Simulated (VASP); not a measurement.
# Pd4CO in VASP: further runs

Pd4CO is run at these levels: LDA; tasks: single point.

Everything below comes from runs of VASP 6.6.1. Logs are shortened: lines on timing, memory, paths and dates and some standing lists are left out, and cuts for length are marked.

### Step 1. The cell of the first run

The cell holds a slab with vacuum, 6 atoms: a = 2.715 Å, b = 2.715 Å, c = 25.908 Å, α = 90.00°, β = 90.00°, γ = 90.00°.

### Step 2. Single point, LDA

INCAR reads:

```
PREC     = Accurate       # precision mode
ENCUT    = 1000           # plane-wave cutoff, eV
EDIFF    = 1E-6           # SCF threshold, eV
ISMEAR   = 0              # smearing method
SIGMA    = 0.1            # smearing width, eV
LREAL    = False          # projectors in reciprocal space
LASPH    = True           # aspherical terms in the spheres
NELM     = 120            # most SCF steps
ALGO     = Normal         # electronic algorithm
ISIF     = 2              # what is computed and relaxed
LWAVE    = False          # write WAVECAR
LCHARG   = False          # write CHGCAR
LDIPOL   = True         
IDIPOL   = 3            
DIPOL    = 0.5 0.5 0.501
GGA      = CA             # functional
NBANDS   = 50             # bands
GGA_COMPAT= False        
NELMDL   = -8
```

KPOINTS reads:

```
regular mesh
0
Gamma
  11 11 1
```

POSCAR reads:

```
Pd4CO
1.0
    2.7145474439      0.0000000000      0.0000000000
    0.0000000000      2.7145474439      0.0000000000
    0.0000000000      0.0000000000     25.9084247163
Pd C O
4 1 1
Direct
    0.5000000000      0.5000000000      0.3280786113
    0.0000000000      0.0000000000      0.4021655126
    0.5000000000      0.5000000000      0.4763926044
    0.0000000000      0.0000000000      0.5560039777
    0.5000000000      0.5000000000      0.5990707371
    0.5000000000      0.5000000000      0.6439895579
```

Potentials or basis: VASP PAW LDA potentials, release 64 (Pd_sv_GW, C_h, O_h).

Launch:

```sh
$ cat potpaw_LDA.64/Pd_sv_GW/POTCAR potpaw_LDA.64/C_h/POTCAR potpaw_LDA.64/O_h/POTCAR > POTCAR
$ mpirun -np 1 vasp_std > vasp.out
```

OUTCAR:

```text
PREC = Accurate
   ENCUT = 1000
   EDIFF = 1E-6
   ISMEAR = 0
   LREAL = False
   LASPH = True
   NELM = 120
   ISIF = 2
   GGA = CA
   NELMDL = -8

 ion  position               nearest neighbor table
   1  0.500  0.500  0.328-
   2  0.000  0.000  0.402-
   3  0.500  0.500  0.476-
   4  0.000  0.000  0.556-
   5  0.500  0.500  0.599-   6 1.16
   6  0.500  0.500  0.644-   5 1.16

  LATTYP: Found a simple tetragonal cell.
 ALAT       =     2.7145474439
 C/A-ratio  =     9.5442887817

  Lattice vectors:

 A1 = (   2.7145474439,   0.0000000000,   0.0000000000)
 A2 = (   0.0000000000,   2.7145474439,   0.0000000000)
 A3 = (   0.0000000000,   0.0000000000,  25.9084247163)

Analysis of symmetry for initial positions (statically):
=====================================================================
 Subroutine PRICEL returns:
 Original cell was already a primitive cell.

 Routine SETGRP: Setting up the symmetry group for a
 simple tetragonal supercell.

 Subroutine GETGRP returns: Found  8 space group operations
 (whereof  8 operations were pure point group operations)
 out of a pool of 16 trial point group operations.

The static configuration has the point symmetry C_4v.

Analysis of symmetry for dynamics (positions and initial velocities):
=====================================================================
 Subroutine PRICEL returns:
 Original cell was already a primitive cell.

 Routine SETGRP: Setting up the symmetry group for a
 simple tetragonal supercell.

 Subroutine GETGRP returns: Found  8 space group operations
 (whereof  8 operations were pure point group operations)
 out of a pool of 16 trial point group operations.

The dynamic configuration has the point symmetry C_4v.

 Subroutine INISYM returns: Found  8 space group operations
 (whereof  8 operations are pure point group operations),
 and found     1 'primitive' translations

----------------------------------------------------------------------------------------

                                     Primitive cell

  volume of cell :     190.9132

  direct lattice vectors                    reciprocal lattice vectors
     2.714547444  0.000000000  0.000000000     0.368385530  0.000000000  0.000000000
     0.000000000  2.714547444  0.000000000     0.000000000  0.368385530  0.000000000
     0.000000000  0.000000000 25.908424716     0.000000000  0.000000000  0.038597484

  length of vectors
     2.714547444  2.714547444 25.908424716     0.368385530  0.368385530  0.038597484

  position of ions in fractional coordinates (direct lattice)
     0.500000000  0.500000000  0.328078611
     0.000000000  0.000000000  0.402165513
     0.500000000  0.500000000  0.476392604
     0.000000000  0.000000000  0.556003978
     0.500000000  0.500000000  0.599070737
     0.500000000  0.500000000  0.643989558

  ion indices of the primitive-cell ions
   primitive index   ion index
                 1           1
                 2           2
                 3           3
                 4           4
                 5           5
                 6           6

----------------------------------------------------------------------------------------

 KPOINTS: regular mesh

Automatic generation of k-mesh.
 Grid dimensions read from file:
 generate k-points for:   11   11    1

 Generating k-lattice:

  Cartesian coordinates                     Fractional coordinates (reciprocal lattice)
     0.033489594  0.000000000  0.000000000     0.090909091  0.000000000  0.000000000
     0.000000000  0.033489594  0.000000000     0.000000000  0.090909091  0.000000000
     0.000000000  0.000000000  0.038597484     0.000000000  0.000000000  1.000000000

  Length of vectors
     0.033489594  0.033489594  0.038597484

  Shift w.r.t. Gamma in fractional coordinates (k-lattice)
     0.000000000  0.000000000  0.000000000

 Subroutine IBZKPT returns following result:
 ===========================================

 Found     21 irreducible k-points:

 Following reciprocal coordinates:
            Coordinates               Weight
  0.000000  0.000000  0.000000      1.000000
  0.090909  0.000000  0.000000      4.000000
  0.181818  0.000000  0.000000      4.000000
  0.272727  0.000000  0.000000      4.000000
  0.363636  0.000000  0.000000      4.000000
  0.454545  0.000000  0.000000      4.000000
[... 13 lines left out ...]
  0.454545  0.363636  0.000000      8.000000
  0.454545  0.454545  0.000000      4.000000
   k-points           NKPTS =     21   k-points in BZ     NKDIM =     21   number of bands    NBANDS=     50
   number of dos      NEDOS =    301   number of ions     NIONS =      6
   total plane-waves  NPLWV = 211680
   dimension x,y,z NGX =    28 NGY =   28 NGZ =  270
   dimension x,y,z NGXF=    56 NGYF=   56 NGZF=  540
   ions per type =               4   1   1
   NGX,Y,Z   is equivalent  to a cutoff of  17.15, 17.15, 17.33 a.u.
   NGXF,Y,Z  is equivalent  to a cutoff of  34.30, 34.30, 34.65 a.u.
 SYSTEM =  unknown system
   PREC   = accura    normal or accurate (medium, high low for compatibility)
   ISTART =      0    job   : 0-new  1-cont  2-samecut
   ICHARG =      2    charge: 1-file 2-atom 10-const
   ISPIN  =      1    spin polarized calculation?
   LNONCOLLINEAR =      F non collinear calculations
   LSORBIT =      F    spin-orbit coupling
   LASPH  =      T    aspherical Exc in radial PAW
   ENCUT  = 1000.0 eV  73.50 Ry    8.57 a.u.   7.00  7.00 66.80*2*pi/ulx,y,z
   NELM   =    120;   NELMIN=  2; NELMDL= -8     # of ELM steps
   EDIFF  = 0.1E-05   stopping-criterion for ELM
   LREAL  =      F    real-space projection
   EDIFFG = 0.1E-04   stopping-criterion for IOM
   NSW    =      0    number of steps for IOM
   IBRION =     -1    ionic relax: 0-MD 1-quasi-New 2-CG
   NFREE  =      0    steps in history (QN), initial steepest desc. (CG)
   ISIF   =      2    stress and relaxation
   ISYM   =      2    0-nonsym 1-usesym 2-fastsym
   POTIM  = 0.5000    time-step for ionic-motion
   TEBEG  =    0.0;   TEEND  =   0.0 temperature during run
   PSTRESS=    0.0 pullay stress
   NELECT =      82.0000    total number of electrons
   NUPDOWN=      -1.0000    fix difference up-down
   EMIN   =  10.00;   EMAX   =-10.00  energy-range for DOS
   EFERMI =   0.00;   METHOD = LEGACY
   ISMEAR =     0;   SIGMA  =   0.10  broadening in eV -4-tet -1-fermi 0-gaus
   EFERMI_NEDOS =   21; number of points for ismear=-14 and -15
   IALGO  =     38    algorithm
   IMIX   =      4    mixing-type and parameters
     AMIX     =   0.40;   BMIX     =  1.00
     AMIX_MAG =   1.60;   BMIX_MAG =  1.00
  volume/ion in A,a.u.               =      31.82       214.72
  Fermi-wavevector in a.u.,A,eV,Ry     =   1.235191  2.334173 20.758369  1.525697
  Thomas-Fermi vector in A             =   2.369851
   LORBIT       =      0    0 simple, 1 ext, 2 COOP (PROOUT), +10 PAW based schemes
   GGA     = CA    functional components
   LHFCALC =     F    Hartree Fock is set to
   AEXX    =    0.0000 exact exchange contribution
   IVDW    =     0    specifies the selected vdW correction
   LEPSILON=     F    determine dielectric tensor
   LRPA    =     F    only Hartree local field effects (RPA)
 non-spin polarized calculation
 Gauss-broadening in eV      SIGMA  =   0.10
  energy-cutoff  :     1000.00
  volume of cell :      190.91
 maximum number of plane-waves:     13767
 NGX is ok and might be reduce to    28

 dipolmoment           0.000000      0.000000     -1.708408 electrons x Angstroem

 number of electron      82.0000008 magnetization

 dipolmoment           0.000000      0.000000      0.051348 electrons x Angstroem

 Free energy of the ion-electron system (eV)
  ---------------------------------------------------
  ext. energy  EPLUGINS =         0.00000000
  ---------------------------------------------------
  free energy    TOTEN  =       -35.66190352 eV

  energy without entropy =      -35.62558323  energy(sigma->0) =      -35.64374338

 E-fermi :  -0.6975     XC(G=0):  -5.7761

 val. band max:       -0.6984432699   @ k =   0.3636   0.3636   0.0000
 cond. band min:      -0.6772400473   @ k =   0.0000   0.0000   0.0000
 fundamental gap:      0.0212032226
 Fermi energy:        -0.6974876058

 k-point     1 :       0.0000    0.0000    0.0000
  band No.  band energies     occupation
      1     -85.5454      2.00000
      2     -84.3683      2.00000
      3     -84.2613      2.00000
      4     -83.9264      2.00000
      5     -51.5147      2.00000
      6     -51.5147      2.00000
[... 42 lines left out ...]
     49       5.7996      0.00000
     50       6.0596      0.00000

 k-point     2 :       0.0909    0.0000    0.0000
  band No.  band energies     occupation
      1     -85.5436      2.00000
      2     -84.3660      2.00000
      3     -84.2599      2.00000
      4     -83.9247      2.00000
      5     -51.5367      2.00000
      6     -51.5127      2.00000
[... 42 lines left out ...]
     49       5.9601      0.00000
     50       6.2307      0.00000

 k-point     3 :       0.1818    0.0000    0.0000
  band No.  band energies     occupation
      1     -85.5385      2.00000
      2     -84.3599      2.00000
      3     -84.2560      2.00000
      4     -83.9201      2.00000
      5     -51.5954      2.00000
      6     -51.5076      2.00000
[... 42 lines left out ...]
     49       6.4309      0.00000
     50       6.7379      0.00000

 k-point     4 :       0.2727    0.0000    0.0000
  band No.  band energies     occupation
      1     -85.5319      2.00000
      2     -84.3519      2.00000
      3     -84.2510      2.00000
      4     -83.9140      2.00000
      5     -51.6716      2.00000
      6     -51.5008      2.00000
[... 840 lines left out ...]
 k-point    20 :       0.4545    0.3636    0.0000
  band No.  band energies     occupation
      1     -85.5029      2.00000
      2     -84.3213      2.00000
      3     -84.2252      2.00000
      4     -83.8864      2.00000
      5     -51.7541      2.00000
      6     -51.7093      2.00000
[... 42 lines left out ...]
     49       7.3655      0.00000
     50       9.1211      0.00000

 k-point    21 :       0.4545    0.4545    0.0000
  band No.  band energies     occupation
      1     -85.4994      2.00000
      2     -84.3178      2.00000
      3     -84.2217      2.00000
      4     -83.8830      2.00000
      5     -51.7492      2.00000
      6     -51.7487      2.00000
[... 42 lines left out ...]
     49       8.6262      0.00000
     50       9.6431      0.00000

------------------------ aborting loop because EDIFF is reached ----------------------------------------

 vacuum level on the upper side and lower side of the slab       (xc-potential included)         0.613        -0.735

  FORCE on cell =-STRESS in cart. coord.  units (eV):
  Direction    XX          YY          ZZ          XY          YZ          ZX
  --------------------------------------------------------------------------------------
  -------------------------------------------------------------------------------------
  Total       -0.8274810     -0.8274810      0.0506519      0.0000000      0.0000000      0.0000000
  in kB       -6.9443682     -6.9443682      0.4250800      0.0000000      0.0000000      0.0000000
  external PRESSURE =      -4.4878855 kB  Pullay stress =       0.0000000 kB

 VOLUME and BASIS-vectors are now :
 -----------------------------------------------------------------------------
  energy-cutoff  :     1000.00
  volume of cell :      190.91
      direct lattice vectors                 reciprocal lattice vectors
     2.714547444  0.000000000  0.000000000     0.368385530  0.000000000  0.000000000
     0.000000000  2.714547444  0.000000000     0.000000000  0.368385530  0.000000000
     0.000000000  0.000000000 25.908424716     0.000000000  0.000000000  0.038597484

 POSITION                                       TOTAL-FORCE (eV/Angst)
 -----------------------------------------------------------------------------------
      1.35727      1.35727      8.50000        -0.000000      0.000000      0.150256
      0.00000      0.00000     10.41947        -0.000000      0.000000     -0.185291
      1.35727      1.35727     12.34258        -0.000000     -0.000000      0.008641
      0.00000      0.00000     14.40519         0.000000      0.000000     -0.000775
      1.35727      1.35727     15.52098        -0.000000      0.000000     -0.164603
      1.35727      1.35727     16.68475        -0.000000     -0.000000      0.191773
 -----------------------------------------------------------------------------------
    total drift:                                0.000000      0.000000     -0.000273

  FREE ENERGIE OF THE ION-ELECTRON SYSTEM (eV)
  ---------------------------------------------------
  free  energy   TOTEN  =       -35.6619035193 eV

  energy  without entropy=      -35.6255832327  energy(sigma->0) =      -35.64374338

 vacuum level on the upper side and lower side of the slab         6.090         4.727
```

Run time: 42 min. Hardware: 1 thread of Intel Xeon Platinum 8259CL at 2.50GHz (Skylake/Cascade Lake), shared host; peak memory 0.69 GiB.

What came out:

* Free energy: -35.6619 eV
* Largest force: 0.192 eV/Å
* Band gap on the k mesh: zero (bands 41 and 42 overlap by 0.85 eV)

Forces on the atoms (eV/Å):
```
Pd   0.000  0.000  0.150
Pd   0.000  0.000 -0.185
Pd   0.000  0.000  0.009
Pd   0.000  0.000 -0.001
C    0.000  0.000 -0.165
O    0.000  0.000  0.192
```

### Step 3. Single point, LDA

INCAR reads:

```
SYSTEM = Pd4CO
PREC     = Accurate       ! precision mode
ENCUT    = 1000           ! plane-wave cutoff, eV
EDIFF    = 1E-6           ! SCF threshold, eV
ISMEAR   = 0              ! smearing method
SIGMA    = 0.1            ! smearing width, eV
LREAL    = .FALSE.        ! projectors in reciprocal space
LASPH    = .TRUE.         ! aspherical terms in the spheres
NELM     = 120            ! most SCF steps
ALGO     = Normal         ! electronic algorithm
ISIF     = 2              ! what is computed and relaxed
LWAVE    = .FALSE.        ! write WAVECAR
LCHARG   = .FALSE.        ! write CHGCAR
LDIPOL   = .TRUE.       
IDIPOL   = 3            
DIPOL    = 0.5 0.5 0.509
NBANDS   = 50             ! bands
GGA_COMPAT= .FALSE.      
NELMDL   = -8
```

KPOINTS reads:

```
regular mesh
0
G
  11 11 1
  0 0 0
```

POSCAR reads:

```
Pd4CO
1.0
    2.7145474439      0.0000000000      0.0000000000
    0.0000000000      2.7145474439      0.0000000000
    0.0000000000      0.0000000000     25.9084247163
Pd C O
4 1 1
Direct
    0.5000000000      0.5000000000      0.3280786113
    0.0000000000      0.0000000000      0.4021655126
    0.5000000000      0.5000000000      0.4768851937
    0.0000000000      0.0000000000      0.5542473974
    0.0000000000      0.0000000000      0.6252013627
    0.0000000000      0.0000000000      0.6692677126
```

Potentials or basis: VASP PAW LDA potentials, release 64 (Pd_sv_GW, C_h, O_h).

Launch:

```sh
$ cat potpaw_LDA.64/Pd_sv_GW/POTCAR potpaw_LDA.64/C_h/POTCAR potpaw_LDA.64/O_h/POTCAR > POTCAR
$ mpirun -np 1 vasp_std > vasp.out
```

Run time: 43 min. Hardware: 1 thread of Intel Xeon Platinum 8488C (Sapphire Rapids), shared host; peak memory 0.66 GiB.

Results (log left out):

```
Free energy            : -35.5616 eV
Largest force          : 0.225 eV/Å
Band gap on the k mesh : zero (bands 41 and 42 overlap by 1.15 eV)
```

Forces in eV/Å, atoms in the order of the input:
```
Pd   0.000  0.000  0.144
Pd   0.000  0.000 -0.177
Pd   0.000  0.000  0.005
Pd   0.000  0.000 -0.025
C    0.000  0.000 -0.173
O    0.000  0.000  0.225
```

Levels at points of the mesh, in eV from the Fermi level:
```csv
k point,band 38,band 39,band 40,band 41,band 42,band 43,band 44,band 45,band 46,band 47
"(0.00, 0.00, 0.00)",-1.08,-0.90,-0.53,-0.44,0.00,0.01,0.01,2.00,4.46,4.46
```

The gap in the log of VASP goes by the Fermi energy; the results here count the filled bands.